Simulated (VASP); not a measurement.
# Zn7CdSe8 (F-43m) in VASP: a series of runs

The runs below take Zn7CdSe8 through single point, relaxation of cell and atoms, with PBEsol.

All numbers are computed with VASP 6.6.1; they aren't measurements. Logs are shortened: lines on timing, memory, paths and dates and some standing lists are left out, and cuts for length are marked.

### Step 1. The cell of the first run

Symmetry: F-43m, No. 216, cubic system. The conventional cell has a = 11.381 Å, b = 11.381 Å, c = 11.381 Å, α = 90.00°, β = 90.00°, γ = 90.00°. Within 3.4 Å of Cd (site symmetry -43m) lie 4 Se at 2.58 Å. Within 3.2 Å of Zn (site symmetry 2mm) lie 4 Se at 2.44 to 2.46 Å. Zn (site symmetry -43m) has 4 Se at 2.46 Å within 3.3 Å. Within 3.2 Å of Se (site symmetry 3m) lie 3 Zn at 2.44 Å and 1 Cd at 2.58 Å. Se (site symmetry 3m) has 4 Zn at 2.46 Å within 3.2 Å.

### Step 2. Single point, PBEsol

The input, INCAR:

```
SYSTEM = Zn7CdSe8
PREC     = Accurate       ! precision mode
ENCUT    = 520            ! plane-wave cutoff, eV
EDIFF    = 1E-6           ! SCF threshold, eV
ISMEAR   = 0              ! smearing method
SIGMA    = 0.02           ! smearing width, eV
LREAL    = Auto         
LASPH    = .True.         ! aspherical terms in the spheres
NELM     = 100            ! most SCF steps
ALGO     = Normal         ! electronic algorithm
ISIF     = 2              ! what is computed and relaxed
LWAVE    = .False.        ! write WAVECAR
LCHARG   = .True.         ! write CHGCAR
GGA      = PS             ! functional
LELF     = .True.         ! ELF
LVHAR    = .True.       
NBANDS   = 86             ! bands
```

The input, KPOINTS:

```
Automatic mesh
0
Gamma
  4 4 4
  0 0 0
```

The input, POSCAR:

```
Zn7CdSe8
1.0
   -5.6904027192      0.0000000000      5.6904027192
   -5.6904027192     -5.6904027192      0.0000000000
    0.0000000000     -5.6904027192      5.6904027192
Cd Zn Se
1 7 8
Direct
    0.0000000000      0.5000000000      0.0000000000
   -0.0009466377      0.0009466377     -0.0009466377
   -0.0009466377      0.4990533623      0.5009466377
   -0.0009466377      0.0009466377      0.5009466377
    0.5009466377      0.4990533623     -0.0009466377
    0.5009466377      0.0009466377     -0.0009466377
    0.5009466377      0.4990533623      0.5009466377
    0.5000000000      0.0000000000      0.5000000000
    0.1307554515      0.1077336455      0.1307554515
    0.1307554515      0.6307554515      0.1307554515
    0.1248952772      0.1250349076      0.6250349076
    0.1307554515      0.6307554515      0.6077336455
    0.6250349076      0.1250349076      0.1248952772
    0.6077336455      0.6307554515      0.1307554515
    0.6250349076      0.1250349076      0.6250349076
    0.6250349076      0.6248952772      0.6250349076
```

Potentials or basis: VASP PAW PBE potentials, release 64 (Cd, Zn, Se).

The run is started by

```console
cat potpaw_PBE.64/Cd/POTCAR potpaw_PBE.64/Zn/POTCAR potpaw_PBE.64/Se/POTCAR > POTCAR
mpirun -np 1 vasp_std > vasp.out
```

OUTCAR:

```text
SYSTEM = Zn7CdSe8
   PREC = Accurate
   ENCUT = 520
   EDIFF = 1E-6
   ISMEAR = 0
   LREAL = Auto
   LASPH = .True.
   NELM = 100
   ISIF = 2
   GGA = PS

 ion  position               nearest neighbor table
   1  0.000  0.500  0.000-   9 2.58  10 2.58  12 2.58  14 2.58
   2  0.999  0.001  0.999-   9 2.44  10 2.44  11 2.46  13 2.46
   3  0.999  0.499  0.501-  12 2.44  10 2.44  11 2.46  16 2.46
   4  0.999  0.001  0.501-   9 2.44  12 2.44  15 2.46  11 2.46
   5  0.501  0.499  0.999-  14 2.44  10 2.44  13 2.46  16 2.46
   6  0.501  0.001  0.999-   9 2.44  14 2.44  15 2.46  13 2.46
[... 8 lines left out ...]
  15  0.625  0.125  0.625-   4 2.46   6 2.46   7 2.46   8 2.46
  16  0.625  0.625  0.625-   3 2.46   5 2.46   7 2.46   8 2.46

  LATTYP: Found a face centered cubic cell.
 ALAT       =    11.3808054384

  Lattice vectors:

 A1 = (  -5.6904027192,   0.0000000000,   5.6904027192)
 A2 = (  -5.6904027192,  -5.6904027192,   0.0000000000)
 A3 = (   0.0000000000,  -5.6904027192,   5.6904027192)

Analysis of symmetry for initial positions (statically):
=====================================================================
 Subroutine PRICEL returns:
 Original cell was already a primitive cell.

 Routine SETGRP: Setting up the symmetry group for a
 face centered cubic supercell.

 Subroutine GETGRP returns: Found 24 space group operations
 (whereof  4 operations were pure point group operations)
 out of a pool of 48 trial point group operations.

The static configuration has the point symmetry C_2v.
 The point group associated with its full space group is T_d .

Analysis of symmetry for dynamics (positions and initial velocities):
=====================================================================
 Subroutine PRICEL returns:
 Original cell was already a primitive cell.

 Routine SETGRP: Setting up the symmetry group for a
 face centered cubic supercell.

 Subroutine GETGRP returns: Found 24 space group operations
 (whereof  4 operations were pure point group operations)
 out of a pool of 48 trial point group operations.

The dynamic configuration has the point symmetry C_2v.
 The point group associated with its full space group is T_d .

 Subroutine INISYM returns: Found 24 space group operations
 (whereof  4 operations are pure point group operations),
 and found     1 'primitive' translations

----------------------------------------------------------------------------------------

                                     Primitive cell

  volume of cell :     368.5183

  direct lattice vectors                    reciprocal lattice vectors
    -5.690402719  0.000000000  5.690402719    -0.087867243  0.087867243  0.087867243
    -5.690402719 -5.690402719  0.000000000    -0.087867243 -0.087867243 -0.087867243
     0.000000000 -5.690402719  5.690402719     0.087867243 -0.087867243  0.087867243

  length of vectors
     8.047444701  8.047444701  8.047444701     0.152190530  0.152190530  0.152190530

  position of ions in fractional coordinates (direct lattice)
     0.000000000  0.500000000  0.000000000
     0.999053362  0.000946638  0.999053362
     0.999053362  0.499053362  0.500946638
     0.999053362  0.000946638  0.500946638
     0.500946638  0.499053362  0.999053362
     0.500946638  0.000946638  0.999053362
[... 8 lines left out ...]
     0.625034908  0.125034908  0.625034908
     0.625034908  0.624895277  0.625034908

  ion indices of the primitive-cell ions
   primitive index   ion index
                 1           1
                 2           2
                 3           3
                 4           4
                 5           5
                 6           6
[... 8 lines left out ...]
                15          15
                16          16

----------------------------------------------------------------------------------------

 KPOINTS: Automatic mesh

Automatic generation of k-mesh.
 Grid dimensions read from file:
 generate k-points for:    4    4    4

 Generating k-lattice:

  Cartesian coordinates                     Fractional coordinates (reciprocal lattice)
    -0.021966811  0.021966811  0.021966811     0.250000000  0.000000000  0.000000000
    -0.021966811 -0.021966811 -0.021966811     0.000000000  0.250000000  0.000000000
     0.021966811 -0.021966811  0.021966811     0.000000000  0.000000000  0.250000000

  Length of vectors
     0.038047632  0.038047632  0.038047632

  Shift w.r.t. Gamma in fractional coordinates (k-lattice)
     0.000000000  0.000000000  0.000000000

 Subroutine IBZKPT returns following result:
 ===========================================

 Found      8 irreducible k-points:

 Following reciprocal coordinates:
            Coordinates               Weight
  0.000000  0.000000  0.000000      1.000000
  0.250000  0.000000  0.000000      8.000000
  0.500000  0.000000  0.000000      4.000000
  0.250000  0.250000  0.000000      6.000000
  0.500000  0.250000  0.000000     24.000000
 -0.250000  0.250000  0.000000     12.000000
  0.500000  0.500000  0.000000      3.000000
 -0.250000  0.500000  0.250000      6.000000
   k-points           NKPTS =      8   k-points in BZ     NKDIM =      8   number of bands    NBANDS=     86
   number of dos      NEDOS =    301   number of ions     NIONS =     16
   total plane-waves  NPLWV = 216000
   dimension x,y,z NGX =    60 NGY =   60 NGZ =   60
   dimension x,y,z NGXF=   120 NGYF=  120 NGZF=  120
   ions per type =               1   7   8
   NGX,Y,Z   is equivalent  to a cutoff of  12.39, 12.39, 12.39 a.u.
   NGXF,Y,Z  is equivalent  to a cutoff of  24.79, 24.79, 24.79 a.u.
 SYSTEM =  Zn7CdSe8
   PREC   = accura    normal or accurate (medium, high low for compatibility)
   ISTART =      0    job   : 0-new  1-cont  2-samecut
   ICHARG =      2    charge: 1-file 2-atom 10-const
   ISPIN  =      1    spin polarized calculation?
   LNONCOLLINEAR =      F non collinear calculations
   LSORBIT =      F    spin-orbit coupling
   LASPH  =      T    aspherical Exc in radial PAW
   ENCUT  =  520.0 eV  38.22 Ry    6.18 a.u.  14.96 14.96 14.96*2*pi/ulx,y,z
   NELM   =    100;   NELMIN=  2; NELMDL= -5     # of ELM steps
   EDIFF  = 0.1E-05   stopping-criterion for ELM
   LREAL  =      T    real-space projection
   EDIFFG = 0.1E-04   stopping-criterion for IOM
   NSW    =      0    number of steps for IOM
   IBRION =     -1    ionic relax: 0-MD 1-quasi-New 2-CG
   NFREE  =      0    steps in history (QN), initial steepest desc. (CG)
   ISIF   =      2    stress and relaxation
   ISYM   =      2    0-nonsym 1-usesym 2-fastsym
   POTIM  = 0.5000    time-step for ionic-motion
   TEBEG  =    0.0;   TEEND  =   0.0 temperature during run
   PSTRESS=    0.0 pullay stress
   NELECT =     144.0000    total number of electrons
   NUPDOWN=      -1.0000    fix difference up-down
   EMIN   =  10.00;   EMAX   =-10.00  energy-range for DOS
   EFERMI =   0.00;   METHOD = LEGACY
   ISMEAR =     0;   SIGMA  =   0.02  broadening in eV -4-tet -1-fermi 0-gaus
   EFERMI_NEDOS =   21; number of points for ismear=-14 and -15
   IALGO  =     38    algorithm
   IMIX   =      4    mixing-type and parameters
     AMIX     =   0.40;   BMIX     =  1.00
     AMIX_MAG =   1.60;   BMIX_MAG =  1.00
  volume/ion in A,a.u.               =      23.03       155.43
  Fermi-wavevector in a.u.,A,eV,Ry     =   1.196858  2.261734 19.489928  1.432469
  Thomas-Fermi vector in A             =   2.332788
   LORBIT       =      0    0 simple, 1 ext, 2 COOP (PROOUT), +10 PAW based schemes
   GGA     = PS    functional components
   LHFCALC =     F    Hartree Fock is set to
   AEXX    =    0.0000 exact exchange contribution
   IVDW    =     0    specifies the selected vdW correction
   LEPSILON=     F    determine dielectric tensor
   LRPA    =     F    only Hartree local field effects (RPA)
 non-spin polarized calculation
 Gauss-broadening in eV      SIGMA  =   0.02
  energy-cutoff  :      520.00
  volume of cell :      368.52
 maximum number of plane-waves:      9964
   NGX = 29   NGY = 29   NGZ = 29

 number of electron     144.0000087 magnetization

 Free energy of the ion-electron system (eV)
  ---------------------------------------------------
  ext. energy  EPLUGINS =         0.00000000
  ---------------------------------------------------
  free energy    TOTEN  =       -53.43157160 eV

  energy without entropy =      -53.43157160  energy(sigma->0) =      -53.43157160

 E-fermi :   1.6878     XC(G=0):  -9.5451

 val. band max:        1.5460003225   @ k =   0.0000   0.0000   0.0000
 cond. band min:       2.6191965944   @ k =   0.0000   0.0000   0.0000
 fundamental gap:      1.0731962719
 Fermi energy:         1.6877979815

 k-point     1 :       0.0000    0.0000    0.0000
  band No.  band energies     occupation
      1     -11.7678      2.00000
      2     -11.0058      2.00000
      3     -11.0058      2.00000
      4     -11.0058      2.00000
      5     -10.9738      2.00000
      6     -10.7373      2.00000
[... 76 lines left out ...]
     83       5.0102      0.00000
     84       7.2520      0.00000

 k-point     2 :       0.2500    0.0000    0.0000
  band No.  band energies     occupation
      1     -11.6705      2.00000
      2     -11.1325      2.00000
      3     -10.9709      2.00000
      4     -10.9709      2.00000
      5     -10.9483      2.00000
      6     -10.7805      2.00000
[... 511 lines left out ...]
     83       6.9898      0.00000
     84       7.0648      0.00000

 k-point     8 :      -0.2500    0.5000    0.2500
  band No.  band energies     occupation
      1     -11.2739      2.00000
      2     -11.2322      2.00000
      3     -11.2296      2.00000
      4     -11.1196      2.00000
      5     -10.8393      2.00000
      6     -10.8106      2.00000
[... 76 lines left out ...]
     83       6.4134      0.00000
     84       6.4295      0.00000
 [bands above 84 left out]

------------------------ aborting loop because EDIFF is reached ----------------------------------------

  FORCE on cell =-STRESS in cart. coord.  units (eV):
  Direction    XX          YY          ZZ          XY          YZ          ZX
  --------------------------------------------------------------------------------------
  -------------------------------------------------------------------------------------
  Total        0.6927767      0.6927767      0.6927767     -0.0000000      0.0000000     -0.0000000
  in kB        3.0119296      3.0119296      3.0119296     -0.0000000      0.0000000     -0.0000000
  external PRESSURE =       3.0119296 kB  Pullay stress =       0.0000000 kB

 VOLUME and BASIS-vectors are now :
 -----------------------------------------------------------------------------
  energy-cutoff  :      520.00
  volume of cell :      368.52
      direct lattice vectors                 reciprocal lattice vectors
    -5.690402719  0.000000000  5.690402719    -0.087867243  0.087867243  0.087867243
    -5.690402719 -5.690402719  0.000000000    -0.087867243 -0.087867243 -0.087867243
     0.000000000 -5.690402719  5.690402719     0.087867243 -0.087867243  0.087867243

 POSITION                                       TOTAL-FORCE (eV/Angst)
 -----------------------------------------------------------------------------------
     -2.84520     -2.84520      0.00000        -0.000000     -0.000000      0.000000
     -5.69040     -5.69040     11.37003        -0.000000     -0.000000      0.000440
     -8.52483     -5.69040      8.53560        -0.000440     -0.000000      0.000000
     -5.69040     -2.85597      8.53560        -0.000000      0.000440      0.000000
     -5.69040     -8.52483      8.53560        -0.000000     -0.000440      0.000000
     -2.85597     -5.69040      8.53560         0.000440     -0.000000      0.000000
[... 8 lines left out ...]
     -4.26820     -4.26820      7.11340         0.001377      0.001377     -0.001377
     -7.11261     -7.11261      7.11340        -0.001377     -0.001377     -0.001377
 -----------------------------------------------------------------------------------
    total drift:                               -0.000000     -0.000001      0.000001

  FREE ENERGIE OF THE ION-ELECTRON SYSTEM (eV)
  ---------------------------------------------------
  free  energy   TOTEN  =       -53.4315716012 eV

  energy  without entropy=      -53.4315716012  energy(sigma->0) =      -53.43157160
```

Run time: 6.8 min. Hardware: 1 thread of Intel Xeon Platinum 8259CL at 2.50GHz (Skylake/Cascade Lake), shared host; peak memory 0.56 GiB.

What came out:

```
Free energy            : -53.4316 eV
Pressure               : 0.3 GPa
Largest force          : 0.015 eV/Å
Band gap on the k mesh : 1.07 eV, direct
```

Forces on the atoms (eV/Å):
```
Cd   0.000  0.000  0.000
Zn   0.000  0.000  0.000
Zn   0.000  0.000  0.000
Zn   0.000  0.000  0.000
Zn   0.000  0.000  0.000
Zn   0.000  0.000  0.000
Zn   0.000  0.000  0.000
Zn   0.000  0.000  0.000
Se   0.009  0.009  0.009
Se  -0.009 -0.009  0.009
Se  -0.001  0.001  0.001
Se  -0.009  0.009 -0.009
Se   0.001 -0.001  0.001
Se   0.009 -0.009 -0.009
Se   0.001  0.001 -0.001
Se  -0.001 -0.001 -0.001
```

Levels at points of the mesh, in eV from the valence-band top:
```
           k point  band 70  band 71  band 72  band 73  band 74  band 75
(0.00, 0.00, 0.00)     0.00     0.00     0.00     1.07     2.38     2.38
(0.50, 0.00, 0.00)    -0.57    -0.39    -0.39     2.50     2.67     3.46
(0.50, 0.50, 0.00)    -0.90    -0.80    -0.80     3.73     3.76     3.77
```

Caveat: the PAW data sets were made with another functional, which shifts forces and pressure a little.

### Step 3. Relaxation of cell and atoms, PBEsol

This run uses another cell than the first one, of 23.09 Å³/atom, 1.002 times its volume.

The input, INCAR:

```
PREC = Accurate ; ENCUT = 600
EDIFF = 1E-6 ; ISMEAR = 0
SIGMA = 0.02 ; LREAL = Auto
LASPH = T ; NELM = 100
ALGO = Normal ; ISIF = 3
LWAVE = F ; LCHARG = F
GGA = PS ; IBRION = 2
NSW = 100 ; EDIFFG = -0.005
```

The input, KPOINTS:

```
Automatic mesh
0
Gamma
  4 4 4
```

The input, POSCAR:

```
Zn7CdSe8
1.0
   -5.6948051809      0.0000000000      5.6948051809
   -5.6948051809     -5.6948051809      0.0000000000
    0.0000000000     -5.6948051809      5.6948051809
Cd Zn Se
1 7 8
Direct
    0.0000000000      0.5000000000      0.0000000000
   -0.0011162482      0.0011162482     -0.0011162482
   -0.0011162482      0.4988837518      0.5011162482
   -0.0011162482      0.0011162482      0.5011162482
    0.5011162482      0.4988837518     -0.0011162482
    0.5011162482      0.0011162482     -0.0011162482
    0.5011162482      0.4988837518      0.5011162482
    0.5000000000      0.0000000000      0.5000000000
    0.1309568644      0.1071294068      0.1309568644
    0.1309568644      0.6309568644      0.1309568644
    0.1250135638      0.1249954787      0.6249954787
    0.1309568644      0.6309568644      0.6071294068
    0.6249954787      0.1249954787      0.1250135638
    0.6071294068      0.6309568644      0.1309568644
    0.6249954787      0.1249954787      0.6249954787
    0.6249954787      0.6250135638      0.6249954787
```

Potentials or basis: VASP PAW PBE potentials, release 64 (Cd, Zn, Se).

The run is started by

```console
cat potpaw_PBE.64/Cd/POTCAR potpaw_PBE.64/Zn/POTCAR potpaw_PBE.64/Se/POTCAR > POTCAR
mpirun -np 1 vasp_std > vasp.out
```

Run time: 20 min. Hardware: 1 thread of Intel Xeon Platinum 8259CL at 2.50GHz (Skylake/Cascade Lake), shared host; peak memory 0.72 GiB.

It converged, with:

```yaml
Free_energy: -53.4328 eV
Relaxed_volume: 23.13 Å³/atom
Relaxed_cell: a = 8.058 Å, b = 8.058 Å, c = 8.058 Å, α = 60.00°, β = 60.00°, γ = 60.00°
Space_group_after_relaxing_to_0.05_Å: F-43m (No. 216)
Energy_gained_by_relaxing: 0.0 meV/atom
Ionic_steps: 5
Pressure_after_relaxing: 0.0 GPa
Largest_force_after_relaxing: 0.005 eV/Å
Band_gap_on_the_k_mesh: 1.06 eV, direct
```

Forces on the atoms (eV/Å):
```
Cd   0.000  0.000  0.000
Zn   0.000  0.000  0.004
Zn  -0.004  0.000  0.000
Zn   0.000  0.004  0.000
Zn   0.000 -0.004  0.000
Zn   0.004  0.000  0.000
Zn   0.000  0.000 -0.004
Zn   0.000  0.000  0.000
Se   0.003  0.003  0.003
Se  -0.003 -0.003  0.003
Se   0.000  0.000  0.000
Se  -0.003  0.003 -0.003
Se   0.000  0.000  0.000
Se   0.003 -0.003 -0.003
Se   0.000  0.000  0.000
Se   0.000  0.000  0.000
```

Step by step:
```
step  energy change (eV)  largest force (eV/Å)  pressure (GPa)  volume (Å³)
   1              0.0000                0.0253            0.09       369.37
   2             -0.0003                0.0141           -0.02       370.10
   3             -0.0003                0.0136           -0.03       370.11
   4             -0.0004                0.0063           -0.02       370.06
   5             -0.0004                0.0045           -0.01       370.02
```

Final structure:
```
CELL_PARAMETERS angstrom
-5.69814 0.00000 5.69814
-5.69814 -5.69814 0.00000
0.00000 -5.69814 5.69814
ATOMIC_POSITIONS crystal
Cd 0.00000 0.50000 0.00000
Zn 0.99901 0.00099 0.99901
Zn 0.99901 0.49901 0.50099
Zn 0.99901 0.00099 0.50099
Zn 0.50099 0.49901 0.99901
Zn 0.50099 0.00099 0.99901
Zn 0.50099 0.49901 0.50099
Zn 0.50000 0.00000 0.50000
Se 0.13080 0.10759 0.13080
Se 0.13080 0.63080 0.13080
Se 0.12491 0.12503 0.62503
Se 0.13080 0.63080 0.60759
Se 0.62503 0.12503 0.12491
Se 0.60759 0.63080 0.13080
Se 0.62503 0.12503 0.62503
Se 0.62503 0.62491 0.62503
```

Levels at points of the mesh, in eV from the valence-band top:
```
           k point  band 68  band 69  band 70  band 71  band 72  band 73  band 74  band 75  band 76  band 77
(0.00, 0.00, 0.00)    -0.79    -0.79     0.00     0.00     0.00     1.06     2.37     2.37     2.37     2.49
(0.50, 0.00, 0.00)    -1.54    -0.57    -0.57    -0.39    -0.39     2.49     2.66     3.45     3.53     3.53
(0.50, 0.50, 0.00)    -1.25    -1.09    -0.89    -0.79    -0.79     3.72     3.76     3.76     3.81     3.93
```

Caveat: the PAW data sets were made with another functional, which shifts forces and pressure a little. Expect the measured gap to be larger: semilocal functionals such as PBEsol lack the derivative discontinuity.
